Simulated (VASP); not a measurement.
# AlN (zincblende type) (F-43m) in VASP: single point with LDA

Aim: the single point of AlN (zincblende type) with LDA.

Everything below comes from runs of VASP 6.6.1. Logs are shortened: lines on timing, memory, paths and dates and some standing lists are left out, and cuts for length are marked.

**1. The cell of the first run**

Symmetry: F-43m, No. 216, cubic system. Conventional cell: a = 4.342 Å, b = 4.342 Å, c = 4.342 Å, α = 90.00°, β = 90.00°, γ = 90.00°. Within 2.5 Å of Al (site symmetry -43m) lie 4 N at 1.88 Å. N (site symmetry -43m) has 4 Al at 1.88 Å within 2.5 Å.

**2. Single point, LDA (10.23 Å³/atom)**

The input, INCAR:

```
SYSTEM = AlN
ALGO = Normal
EDIFF = 1E-6
ENCUT = 600
GGA = CA
GGA_COMPAT = .FALSE.
ISIF = 2
ISMEAR = -1
LASPH = .TRUE.
LCHARG = .FALSE.
LREAL = .FALSE.
LWAVE = .FALSE.
NBANDS = 11
NELM = 120
PREC = Accurate
SIGMA = 0.1
```

The input, KPOINTS:

```
k-points
0
G
  17 17 17
  0 0 0
```

The input, POSCAR:

```
AlN
1.0
    0.0000000000      2.1711263820      2.1711263820
    2.1711263820      0.0000000000      2.1711263820
    2.1711263820      2.1711263820      0.0000000000
Al N
1 1
Direct
    0.0000000000      0.0000000000      0.0000000000
    0.2500000000      0.2500000000      0.2500000000
```

Potentials or basis: VASP PAW LDA potentials, release 64 (Al, N).

Started as:

```
$ cat potpaw_LDA.64/Al/POTCAR potpaw_LDA.64/N/POTCAR > POTCAR
$ mpirun -np 1 vasp_std > vasp.out
```

OUTCAR:

```text
SYSTEM = AlN
   EDIFF = 1E-6
   ENCUT = 600
   GGA = CA
   ISIF = 2
   ISMEAR = -1
   LASPH = .TRUE.
   LREAL = .FALSE.
   NELM = 120
   PREC = Accurate

 ion  position               nearest neighbor table
   1  0.000  0.000  0.000-   2 1.88   2 1.88   2 1.88   2 1.88
   2  0.250  0.250  0.250-   1 1.88   1 1.88   1 1.88   1 1.88

  LATTYP: Found a face centered cubic cell.
 ALAT       =     4.3422527640

  Lattice vectors:

 A1 = (   0.0000000000,   2.1711263820,   2.1711263820)
 A2 = (   2.1711263820,   0.0000000000,   2.1711263820)
 A3 = (   2.1711263820,   2.1711263820,   0.0000000000)

Analysis of symmetry for initial positions (statically):
=====================================================================
 Subroutine PRICEL returns:
 Original cell was already a primitive cell.

 Routine SETGRP: Setting up the symmetry group for a
 face centered cubic supercell.

 Subroutine GETGRP returns: Found 24 space group operations
 (whereof 24 operations were pure point group operations)
 out of a pool of 48 trial point group operations.

The static configuration has the point symmetry T_d .

Analysis of symmetry for dynamics (positions and initial velocities):
=====================================================================
 Subroutine PRICEL returns:
 Original cell was already a primitive cell.

 Routine SETGRP: Setting up the symmetry group for a
 face centered cubic supercell.

 Subroutine GETGRP returns: Found 24 space group operations
 (whereof 24 operations were pure point group operations)
 out of a pool of 48 trial point group operations.

The dynamic configuration has the point symmetry T_d .

 Subroutine INISYM returns: Found 24 space group operations
 (whereof 24 operations are pure point group operations),
 and found     1 'primitive' translations

----------------------------------------------------------------------------------------

                                     Primitive cell

  volume of cell :      20.4685

  direct lattice vectors                    reciprocal lattice vectors
     0.000000000  2.171126382  2.171126382    -0.230295207  0.230295207  0.230295207
     2.171126382  0.000000000  2.171126382     0.230295207 -0.230295207  0.230295207
     2.171126382  2.171126382  0.000000000     0.230295207  0.230295207 -0.230295207

  length of vectors
     3.070436375  3.070436375  3.070436375     0.398883000  0.398883000  0.398883000

  position of ions in fractional coordinates (direct lattice)
     0.000000000  0.000000000  0.000000000
     0.250000000  0.250000000  0.250000000

  ion indices of the primitive-cell ions
   primitive index   ion index
                 1           1
                 2           2

----------------------------------------------------------------------------------------

 KPOINTS: k-points

Automatic generation of k-mesh.
 Grid dimensions read from file:
 generate k-points for:   17   17   17

 Generating k-lattice:

  Cartesian coordinates                     Fractional coordinates (reciprocal lattice)
    -0.013546777  0.013546777  0.013546777     0.058823529  0.000000000  0.000000000
     0.013546777 -0.013546777  0.013546777     0.000000000  0.058823529  0.000000000
     0.013546777  0.013546777 -0.013546777     0.000000000  0.000000000  0.058823529

  Length of vectors
     0.023463706  0.023463706  0.023463706

  Shift w.r.t. Gamma in fractional coordinates (k-lattice)
     0.000000000  0.000000000  0.000000000

 Subroutine IBZKPT returns following result:
 ===========================================

 Found    165 irreducible k-points:

 Following reciprocal coordinates:
            Coordinates               Weight
  0.000000  0.000000  0.000000      1.000000
  0.058824  0.000000  0.000000      8.000000
  0.117647  0.000000  0.000000      8.000000
  0.176471  0.000000  0.000000      8.000000
  0.235294  0.000000  0.000000      8.000000
  0.294118  0.000000  0.000000      8.000000
[... 16 lines left out ...]
 -0.176471  0.058824  0.000000     24.000000
 -0.117647  0.058824  0.000000     24.000000
 [... further k-points ...]
   k-points           NKPTS =    165   k-points in BZ     NKDIM =    165   number of bands    NBANDS=     11
   number of dos      NEDOS =    301   number of ions     NIONS =      2
   total plane-waves  NPLWV =  21952
   dimension x,y,z NGX =    28 NGY =   28 NGZ =   28
   dimension x,y,z NGXF=    56 NGYF=   56 NGZF=   56
   ions per type =               1   1
   NGX,Y,Z   is equivalent  to a cutoff of  15.16, 15.16, 15.16 a.u.
   NGXF,Y,Z  is equivalent  to a cutoff of  30.32, 30.32, 30.32 a.u.
 SYSTEM =  AlN
   PREC   = accura    normal or accurate (medium, high low for compatibility)
   ISTART =      0    job   : 0-new  1-cont  2-samecut
   ICHARG =      2    charge: 1-file 2-atom 10-const
   ISPIN  =      1    spin polarized calculation?
   LNONCOLLINEAR =      F non collinear calculations
   LSORBIT =      F    spin-orbit coupling
   LASPH  =      T    aspherical Exc in radial PAW
   ENCUT  =  600.0 eV  44.10 Ry    6.64 a.u.   6.13  6.13  6.13*2*pi/ulx,y,z
   NELM   =    120;   NELMIN=  2; NELMDL= -5     # of ELM steps
   EDIFF  = 0.1E-05   stopping-criterion for ELM
   LREAL  =      F    real-space projection
   EDIFFG = 0.1E-04   stopping-criterion for IOM
   NSW    =      0    number of steps for IOM
   IBRION =     -1    ionic relax: 0-MD 1-quasi-New 2-CG
   NFREE  =      0    steps in history (QN), initial steepest desc. (CG)
   ISIF   =      2    stress and relaxation
   ISYM   =      2    0-nonsym 1-usesym 2-fastsym
   POTIM  = 0.5000    time-step for ionic-motion
   TEBEG  =    0.0;   TEEND  =   0.0 temperature during run
   PSTRESS=    0.0 pullay stress
   NELECT =       8.0000    total number of electrons
   NUPDOWN=      -1.0000    fix difference up-down
   EMIN   =  10.00;   EMAX   =-10.00  energy-range for DOS
   EFERMI =   0.00;   METHOD = LEGACY
   ISMEAR =    -1;   SIGMA  =   0.10  broadening in eV -4-tet -1-fermi 0-gaus
   EFERMI_NEDOS =   21; number of points for ismear=-14 and -15
   IALGO  =     38    algorithm
   IMIX   =      4    mixing-type and parameters
     AMIX     =   0.40;   BMIX     =  1.00
     AMIX_MAG =   1.60;   BMIX_MAG =  1.00
  volume/ion in A,a.u.               =      10.23        69.06
  Fermi-wavevector in a.u.,A,eV,Ry     =   1.196951  2.261910 19.492956  1.432692
  Thomas-Fermi vector in A             =   2.332878
   LORBIT       =      0    0 simple, 1 ext, 2 COOP (PROOUT), +10 PAW based schemes
   GGA     = CA    functional components
   LHFCALC =     F    Hartree Fock is set to
   AEXX    =    0.0000 exact exchange contribution
   IVDW    =     0    specifies the selected vdW correction
   LEPSILON=     F    determine dielectric tensor
   LRPA    =     F    only Hartree local field effects (RPA)
 non-spin polarized calculation
  energy-cutoff  :      600.00
  volume of cell :       20.47
 maximum number of plane-waves:       701
 NGX is ok and might be reduce to    28

 number of electron       8.0000000 magnetization

 Free energy of the ion-electron system (eV)
  ---------------------------------------------------
  ext. energy  EPLUGINS =         0.00000000
  ---------------------------------------------------
  free energy    TOTEN  =       -16.37605441 eV

  energy without entropy =      -16.37605441  energy(sigma->0) =      -16.37605441

 E-fermi :   7.6522     XC(G=0): -11.3437

 val. band max:        5.8767534741   @ k =   0.0000   0.0000   0.0000
 cond. band min:       9.1604842765   @ k =   0.4706   0.4706   0.0000
 fundamental gap:      3.2837308025
 Fermi energy:         7.6522060222

 k-point     1 :       0.0000    0.0000    0.0000
  band No.  band energies     occupation
      1      -9.0509      2.00000
      2       5.8768      2.00000
      3       5.8768      2.00000
      4       5.8768      2.00000
      5      10.2704      0.00000
      6      18.3852      0.00000
      7      18.3852      0.00000
      8      18.3852      0.00000
      9      23.5411      0.00000
     10      23.5411      0.00000
     11      24.9602      0.00000

 k-point     2 :       0.0588    0.0000    0.0000
  band No.  band energies     occupation
      1      -8.9976      2.00000
      2       5.5691      2.00000
      3       5.8581      2.00000
      4       5.8581      2.00000
      5      10.5209      0.00000
      6      18.2430      0.00000
      7      18.4410      0.00000
      8      18.4410      0.00000
      9      22.8718      0.00000
     10      22.8718      0.00000
     11      24.5963      0.00000

 k-point     3 :       0.1176    0.0000    0.0000
  band No.  band energies     occupation
      1      -8.8405      2.00000
      2       4.8133      2.00000
      3       5.8054      2.00000
      4       5.8054      2.00000
      5      11.1005      0.00000
      6      17.8773      0.00000
      7      18.5497      0.00000
      8      18.5497      0.00000
      9      22.0653      0.00000
     10      22.0653      0.00000
     11      23.9741      0.00000

 k-point     4 :       0.1765    0.0000    0.0000
  band No.  band energies     occupation
      1      -8.5873      2.00000
      2       3.8542      2.00000
      3       5.7284      2.00000
      4       5.7284      2.00000
      5      11.7543      0.00000
      6      17.4107      0.00000
      7      18.5310      0.00000
      8      18.5310      0.00000
      9      21.7067      0.00000
     10      21.7067      0.00000
     11      23.4494      0.00000
[... 239 lines left out ...]
 k-point    22 :      -0.2353    0.0588    0.0000
  band No.  band energies     occupation
      1      -8.0869      2.00000
      2       2.5038      2.00000
      3       5.3281      2.00000
      4       5.7030      2.00000
      5      12.6156      0.00000
      6      16.7146      0.00000
      7      17.9604      0.00000
      8      18.1237      0.00000
      9      21.3513      0.00000
     10      22.7870      0.00000
     11      23.8863      0.00000

 k-point    23 :      -0.1765    0.0588    0.0000
  band No.  band energies     occupation
      1      -8.4402      2.00000
      2       3.4826      2.00000
      3       5.4427      2.00000
      4       5.7900      2.00000
      5      12.0842      0.00000
      6      17.2188      0.00000
      7      18.2592      0.00000
      8      18.5236      0.00000
      9      20.8595      0.00000
     10      22.3185      0.00000
     11      24.1168      0.00000

 k-point    24 :      -0.1176    0.0588    0.0000
  band No.  band energies     occupation
      1      -8.7206      2.00000
      2       4.4197      2.00000
      3       5.5746      2.00000
      4       5.8512      2.00000
      5      11.4634      0.00000
      6      17.6662      0.00000
      7      18.4848      0.00000
      8      18.6295      0.00000
      9      21.0423      0.00000
     10      22.2461      0.00000
     11      24.6357      0.00000

 [... further k-points ...]

------------------------ aborting loop because EDIFF is reached ----------------------------------------

  FORCE on cell =-STRESS in cart. coord.  units (eV):
  Direction    XX          YY          ZZ          XY          YZ          ZX
  --------------------------------------------------------------------------------------
  -------------------------------------------------------------------------------------
  Total        0.0698225      0.0698225      0.0698225      0.0000000      0.0000000     -0.0000000
  in kB        5.4653838      5.4653838      5.4653838      0.0000000      0.0000000     -0.0000000
  external PRESSURE =       5.4653838 kB  Pullay stress =       0.0000000 kB

 VOLUME and BASIS-vectors are now :
 -----------------------------------------------------------------------------
  energy-cutoff  :      600.00
  volume of cell :       20.47
      direct lattice vectors                 reciprocal lattice vectors
     0.000000000  2.171126382  2.171126382    -0.230295207  0.230295207  0.230295207
     2.171126382  0.000000000  2.171126382     0.230295207 -0.230295207  0.230295207
     2.171126382  2.171126382  0.000000000     0.230295207  0.230295207 -0.230295207

 POSITION                                       TOTAL-FORCE (eV/Angst)
 -----------------------------------------------------------------------------------
      0.00000      0.00000      0.00000         0.000000      0.000000      0.000000
      1.08556      1.08556      1.08556        -0.000000     -0.000000     -0.000000
 -----------------------------------------------------------------------------------
    total drift:                               -0.000000     -0.000000     -0.000000

  FREE ENERGIE OF THE ION-ELECTRON SYSTEM (eV)
  ---------------------------------------------------
  free  energy   TOTEN  =       -16.3760544117 eV

  energy  without entropy=      -16.3760544065  energy(sigma->0) =      -16.37605441
```

It took 35 s on 1 thread of Intel Xeon 8481C, shared host; peak memory 0.17 GiB.

Results:

| Item | Value |
| --- | --- |
| Free energy | -16.3761 eV |
| Pressure | 0.5 GPa |
| Band gap on the k mesh | 3.28 eV (least direct gap 4.39 eV) |

Caveat: an odd mesh through Γ misses points on the zone boundary, where band edges can lie.
